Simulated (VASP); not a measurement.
# InP (InP (110), 4 layers) in VASP: further runs

Runs on InP (InP (110), 4 layers). Level: PBE. Tasks: single point.

Everything below comes from runs of VASP 6.6.1. Logs are shortened: lines on timing, memory, paths and dates and some standing lists are left out, and cuts for length are marked.

## 1. The cell of the first run

The cell holds a slab with vacuum, 8 atoms: a = 4.214 Å, b = 5.959 Å, c = 22.321 Å, α = 90.00°, β = 90.00°, γ = 90.00°.

## 2. Single point, PBE

File INCAR:

```
PREC = Accurate ; ENCUT = 520
EDIFF = 1E-7 ; ISMEAR = -1
SIGMA = 0.02 ; LREAL = F
LASPH = T ; NELM = 100
ALGO = Normal ; ISIF = 2
LWAVE = F ; LCHARG = F
LDIPOL = T ; IDIPOL = 3
DIPOL = 0.5 0.5 0.500 ; GGA = PE
NBANDS = 46
```

File KPOINTS:

```
regular mesh
0
Gamma
  6 5 1
```

File POSCAR:

```
InP
1.0
    4.2139839895      0.0000000000      0.0000000000
    0.0000000000      5.9594733095      0.0000000000
    0.0000000000      0.0000000000     22.3210000000
In P
4 4
Direct
    0.0000000000      0.8306228423      0.3795078152
    0.5000000000      0.3982495645      0.4465324464
    0.0000000000      0.8982489786      0.5534676190
    0.5000000000      0.3306242134      0.6204913060
    0.5000000000      0.6231208331      0.3475683037
    0.0000000000      0.1480043267      0.4557465487
    0.5000000000      0.6480040725      0.5442545772
    0.0000000000      0.1231251689      0.6524313827
```

Potentials or basis: VASP PAW PBE potentials, release 64 (In_d, P).

Started as:

```bash
$ cat potpaw_PBE.64/In_d/POTCAR potpaw_PBE.64/P/POTCAR > POTCAR
$ mpirun -np 1 vasp_std > vasp.out
```

OUTCAR:

```text
PREC = Accurate
   ENCUT = 520
   EDIFF = 1E-7
   ISMEAR = -1
   LREAL = F
   LASPH = T
   NELM = 100
   ISIF = 2
   GGA = PE

 ion  position               nearest neighbor table
   1  0.000  0.831  0.380-   6 2.54   5 2.54   5 2.54   2 3.65   2 3.65   3 3.90
   2  0.500  0.398  0.447-   5 2.58   6 2.59   6 2.59   7 2.64   1 3.65   1 3.65   4 3.90
   3  0.000  0.898  0.553-   8 2.58   7 2.59   7 2.59   6 2.64   4 3.65   4 3.65   1 3.90
   4  0.500  0.331  0.620-   7 2.54   8 2.54   8 2.54   3 3.65   3 3.65   2 3.90
   5  0.500  0.623  0.348-   1 2.54   1 2.54   2 2.58
   6  0.000  0.148  0.456-   1 2.54   2 2.59   2 2.59   3 2.64
   7  0.500  0.648  0.544-   4 2.54   3 2.59   3 2.59   2 2.64
   8  0.000  0.123  0.652-   4 2.54   4 2.54   3 2.58

  LATTYP: Found a simple orthorhombic cell.
 ALAT       =     4.2139839895
 B/A-ratio  =     1.4142135624
 C/A-ratio  =     5.2968877090

  Lattice vectors:

 A1 = (   4.2139839895,   0.0000000000,   0.0000000000)
 A2 = (   0.0000000000,   5.9594733095,   0.0000000000)
 A3 = (   0.0000000000,   0.0000000000,  22.3210000000)

Analysis of symmetry for initial positions (statically):
=====================================================================
 Subroutine PRICEL returns:
 Original cell was already a primitive cell.

 Routine SETGRP: Setting up the symmetry group for a
 simple orthorhombic supercell.

 Subroutine GETGRP returns: Found  4 space group operations
 (whereof  2 operations were pure point group operations)
 out of a pool of  8 trial point group operations.

The static configuration has the point symmetry C_1h.
 The point group associated with its full space group is C_2v.

Analysis of symmetry for dynamics (positions and initial velocities):
=====================================================================
 Subroutine PRICEL returns:
 Original cell was already a primitive cell.

 Routine SETGRP: Setting up the symmetry group for a
 simple orthorhombic supercell.

 Subroutine GETGRP returns: Found  4 space group operations
 (whereof  2 operations were pure point group operations)
 out of a pool of  8 trial point group operations.

The dynamic configuration has the point symmetry C_1h.
 The point group associated with its full space group is C_2v.

 Subroutine INISYM returns: Found  4 space group operations
 (whereof  2 operations are pure point group operations),
 and found     1 'primitive' translations

----------------------------------------------------------------------------------------

                                     Primitive cell

  volume of cell :     560.5501

  direct lattice vectors                    reciprocal lattice vectors
     4.213983989  0.000000000  0.000000000     0.237305126  0.000000000  0.000000000
     0.000000000  5.959473309  0.000000000     0.000000000  0.167800064  0.000000000
     0.000000000  0.000000000 22.321000000     0.000000000  0.000000000  0.044800860

  length of vectors
     4.213983989  5.959473309 22.321000000     0.237305126  0.167800064  0.044800860

  position of ions in fractional coordinates (direct lattice)
     0.000000000  0.830622842  0.379507815
     0.500000000  0.398249564  0.446532446
     0.000000000  0.898248979  0.553467619
     0.500000000  0.330624213  0.620491306
     0.500000000  0.623120833  0.347568304
     0.000000000  0.148004327  0.455746549
     0.500000000  0.648004073  0.544254577
     0.000000000  0.123125169  0.652431383

  ion indices of the primitive-cell ions
   primitive index   ion index
                 1           1
                 2           2
                 3           3
                 4           4
                 5           5
                 6           6
                 7           7
                 8           8

----------------------------------------------------------------------------------------

 KPOINTS: regular mesh

Automatic generation of k-mesh.
 Grid dimensions read from file:
 generate k-points for:    6    5    1

 Generating k-lattice:

  Cartesian coordinates                     Fractional coordinates (reciprocal lattice)
     0.039550854  0.000000000  0.000000000     0.166666667  0.000000000  0.000000000
     0.000000000  0.033560013  0.000000000     0.000000000  0.200000000  0.000000000
     0.000000000  0.000000000  0.044800860     0.000000000  0.000000000  1.000000000

  Length of vectors
     0.039550854  0.033560013  0.044800860

  Shift w.r.t. Gamma in fractional coordinates (k-lattice)
     0.000000000  0.000000000  0.000000000

 Subroutine IBZKPT returns following result:
 ===========================================

 Found     12 irreducible k-points:

 Following reciprocal coordinates:
            Coordinates               Weight
  0.000000  0.000000  0.000000      1.000000
  0.166667  0.000000  0.000000      2.000000
  0.333333  0.000000  0.000000      2.000000
  0.500000  0.000000  0.000000      1.000000
  0.000000  0.200000  0.000000      2.000000
  0.166667  0.200000  0.000000      4.000000
  0.333333  0.200000  0.000000      4.000000
  0.500000  0.200000  0.000000      2.000000
  0.000000  0.400000  0.000000      2.000000
  0.166667  0.400000  0.000000      4.000000
  0.333333  0.400000  0.000000      4.000000
  0.500000  0.400000  0.000000      2.000000
   k-points           NKPTS =     12   k-points in BZ     NKDIM =     12   number of bands    NBANDS=     46
   number of dos      NEDOS =    301   number of ions     NIONS =      8
   total plane-waves  NPLWV = 258048
   dimension x,y,z NGX =    32 NGY =   48 NGZ =  168
   dimension x,y,z NGXF=    64 NGYF=   96 NGZF=  336
   ions per type =               4   4
   NGX,Y,Z   is equivalent  to a cutoff of  12.62, 13.39, 12.51 a.u.
   NGXF,Y,Z  is equivalent  to a cutoff of  25.25, 26.78, 25.03 a.u.
 SYSTEM =  unknown system
   PREC   = accura    normal or accurate (medium, high low for compatibility)
   ISTART =      0    job   : 0-new  1-cont  2-samecut
   ICHARG =      2    charge: 1-file 2-atom 10-const
   ISPIN  =      1    spin polarized calculation?
   LNONCOLLINEAR =      F non collinear calculations
   LSORBIT =      F    spin-orbit coupling
   LASPH  =      T    aspherical Exc in radial PAW
   ENCUT  =  520.0 eV  38.22 Ry    6.18 a.u.   7.84 11.08 41.50*2*pi/ulx,y,z
   NELM   =    100;   NELMIN=  2; NELMDL= -5     # of ELM steps
   EDIFF  = 0.1E-06   stopping-criterion for ELM
   LREAL  =      F    real-space projection
   EDIFFG = 0.1E-05   stopping-criterion for IOM
   NSW    =      0    number of steps for IOM
   IBRION =     -1    ionic relax: 0-MD 1-quasi-New 2-CG
   NFREE  =      0    steps in history (QN), initial steepest desc. (CG)
   ISIF   =      2    stress and relaxation
   ISYM   =      2    0-nonsym 1-usesym 2-fastsym
   POTIM  = 0.5000    time-step for ionic-motion
   TEBEG  =    0.0;   TEEND  =   0.0 temperature during run
   PSTRESS=    0.0 pullay stress
   NELECT =      72.0000    total number of electrons
   NUPDOWN=      -1.0000    fix difference up-down
   EMIN   =  10.00;   EMAX   =-10.00  energy-range for DOS
   EFERMI =   0.00;   METHOD = LEGACY
   ISMEAR =    -1;   SIGMA  =   0.02  broadening in eV -4-tet -1-fermi 0-gaus
   EFERMI_NEDOS =   21; number of points for ismear=-14 and -15
   IALGO  =     38    algorithm
   IMIX   =      4    mixing-type and parameters
     AMIX     =   0.40;   BMIX     =  1.00
     AMIX_MAG =   1.60;   BMIX_MAG =  1.00
  volume/ion in A,a.u.               =      70.07       472.85
  Fermi-wavevector in a.u.,A,eV,Ry     =   0.826002  1.560917  9.282963  0.682279
  Thomas-Fermi vector in A             =   1.937958
   LORBIT       =      0    0 simple, 1 ext, 2 COOP (PROOUT), +10 PAW based schemes
   GGA     = PE    functional components
   LHFCALC =     F    Hartree Fock is set to
   AEXX    =    0.0000 exact exchange contribution
   IVDW    =     0    specifies the selected vdW correction
   LEPSILON=     F    determine dielectric tensor
   LRPA    =     F    only Hartree local field effects (RPA)
 non-spin polarized calculation
  energy-cutoff  :      520.00
  volume of cell :      560.55
 maximum number of plane-waves:     15141
 NGX is ok and might be reduce to    32
   NGX = 15   NGY = 23   NGZ = 83

 dipolmoment           0.000000      0.000000     -0.000002 electrons x Angstroem

 number of electron      72.0000015 magnetization

 dipolmoment           0.000000      0.000000      0.000009 electrons x Angstroem

 Free energy of the ion-electron system (eV)
  ---------------------------------------------------
  ext. energy  EPLUGINS =         0.00000000
  ---------------------------------------------------
  free energy    TOTEN  =       -31.83943568 eV

  energy without entropy =      -31.83943568  energy(sigma->0) =      -31.83943568

 E-fermi :  -1.0375     XC(G=0):  -4.0178

 val. band max:       -1.5103925358   @ k =   0.0000   0.0000   0.0000
 cond. band min:      -0.2936382546   @ k =   0.0000   0.0000   0.0000
 fundamental gap:      1.2167542811
 Fermi energy:        -1.0374885839

 k-point     1 :       0.0000    0.0000    0.0000
  band No.  band energies     occupation
      1     -15.7825      2.00000
      2     -15.7761      2.00000
      3     -15.6923      2.00000
      4     -15.6653      2.00000
      5     -15.6283      2.00000
      6     -15.6242      2.00000
[... 38 lines left out ...]
     45       3.0027      0.00000
     46       3.0116      0.00000

 k-point     2 :       0.1667    0.0000    0.0000
  band No.  band energies     occupation
      1     -15.7794      2.00000
      2     -15.7716      2.00000
      3     -15.6882      2.00000
      4     -15.6688      2.00000
      5     -15.6363      2.00000
      6     -15.6337      2.00000
[... 482 lines left out ...]
 k-point    12 :       0.5000    0.4000    0.0000
  band No.  band energies     occupation
      1     -15.7520      2.00000
      2     -15.7514      2.00000
      3     -15.6901      2.00000
      4     -15.6895      2.00000
      5     -15.6464      2.00000
      6     -15.6458      2.00000
[... 38 lines left out ...]
     45       3.8864      0.00000
     46       3.8865      0.00000

------------------------ aborting loop because EDIFF is reached ----------------------------------------

 vacuum level on the upper side and lower side of the slab       (xc-potential included)        -0.079        -0.079

  FORCE on cell =-STRESS in cart. coord.  units (eV):
  Direction    XX          YY          ZZ          XY          YZ          ZX
  --------------------------------------------------------------------------------------
  -------------------------------------------------------------------------------------
  Total       -1.9419334     -0.6974114     -0.0953000      0.0000000      0.0000000      0.0000000
  in kB       -5.5504795     -1.9933576     -0.2723886      0.0000000      0.0000000      0.0000000
  external PRESSURE =      -2.6054086 kB  Pullay stress =       0.0000000 kB

 VOLUME and BASIS-vectors are now :
 -----------------------------------------------------------------------------
  energy-cutoff  :      520.00
  volume of cell :      560.55
      direct lattice vectors                 reciprocal lattice vectors
     4.213983989  0.000000000  0.000000000     0.237305126  0.000000000  0.000000000
     0.000000000  5.959473309  0.000000000     0.000000000  0.167800064  0.000000000
     0.000000000  0.000000000 22.321000000     0.000000000  0.000000000  0.044800860

 POSITION                                       TOTAL-FORCE (eV/Angst)
 -----------------------------------------------------------------------------------
      0.00000      4.95007      8.47099         0.000000     -0.007978     -0.000320
      2.10699      2.37336      9.96705         0.000000      0.000511     -0.005108
      0.00000      5.35309     12.35395         0.000000      0.000511      0.005108
      2.10699      1.97035     13.84999         0.000000     -0.007978      0.000320
      2.10699      3.71347      7.75807         0.000000      0.009048      0.008088
      0.00000      0.88203     10.17272         0.000000     -0.001581     -0.001809
      2.10699      3.86176     12.14831         0.000000     -0.001581      0.001809
      0.00000      0.73376     14.56292         0.000000      0.009048     -0.008088
 -----------------------------------------------------------------------------------
    total drift:                                0.000000      0.007586      0.003195

  FREE ENERGIE OF THE ION-ELECTRON SYSTEM (eV)
  ---------------------------------------------------
  free  energy   TOTEN  =       -31.8394356823 eV

  energy  without entropy=      -31.8394356823  energy(sigma->0) =      -31.83943568

 vacuum level on the upper side and lower side of the slab         3.651         3.651
```

It took 11 min on 1 thread of Intel Xeon Platinum 8259CL at 2.50GHz (Skylake/Cascade Lake), shared host; peak memory 0.65 GiB.

Results:

* Free energy: -31.8394 eV
* Largest force: 0.012 eV/Å
* Band gap on the k mesh: 1.22 eV, direct

Forces on the atoms (eV/Å):
```
In   0.000 -0.008  0.000
In   0.000  0.001 -0.005
In   0.000  0.001  0.005
In   0.000 -0.008  0.000
P    0.000  0.009  0.008
P    0.000 -0.002 -0.002
P    0.000 -0.002  0.002
P    0.000  0.009 -0.008
```

Caveat: spin-orbit coupling is left out, which moves the levels of the heavy elements.

## 3. Single point, PBE

File INCAR:

```
PREC = Accurate ; ENCUT = 520
EDIFF = 1E-7 ; ISMEAR = -1
SIGMA = 0.02 ; LREAL = F
LASPH = T ; NELM = 80
ALGO = Normal ; ISIF = 2
LWAVE = F ; LCHARG = F
GGA = PE ; NBANDS = 46
```

KPOINTS is that of step 2.

POSCAR is that of step 2.

Potentials or basis: VASP PAW PBE potentials, release 64 (In_d, P).

Started as:

```bash
$ cat potpaw_PBE.64/In_d/POTCAR potpaw_PBE.64/P/POTCAR > POTCAR
$ mpirun -np 1 vasp_std > vasp.out
```

Run time: 9.8 min. Hardware: 1 thread of Intel Xeon Platinum 8259CL at 2.50GHz (Skylake/Cascade Lake), shared host; peak memory 0.66 GiB.

The run converged. Its results:

- Free energy: -31.8394 eV
- Largest force: 0.012 eV/Å
- Band gap on the k mesh: 1.22 eV, direct

Forces in eV/Å, atoms in the order of the input:
```
In   0.000 -0.008  0.000
In   0.000  0.001 -0.005
In   0.000  0.001  0.005
In   0.000 -0.008  0.000
P    0.000  0.009  0.008
P    0.000 -0.002 -0.002
P    0.000 -0.002  0.002
P    0.000  0.009 -0.008
```

Levels at points of the mesh, in eV from the valence-band top:
```csv
k point,band 33,band 34,band 35,band 36,band 37,band 38,band 39,band 40
"(0.00, 0.00, 0.00)",-0.50,-0.47,-0.37,0.00,1.22,1.96,1.98,2.48
"(0.50, 0.00, 0.00)",-1.41,-1.41,-0.76,-0.76,1.51,1.51,2.43,2.43
```

Caveat: spin-orbit coupling is left out, which moves the levels of the heavy elements.
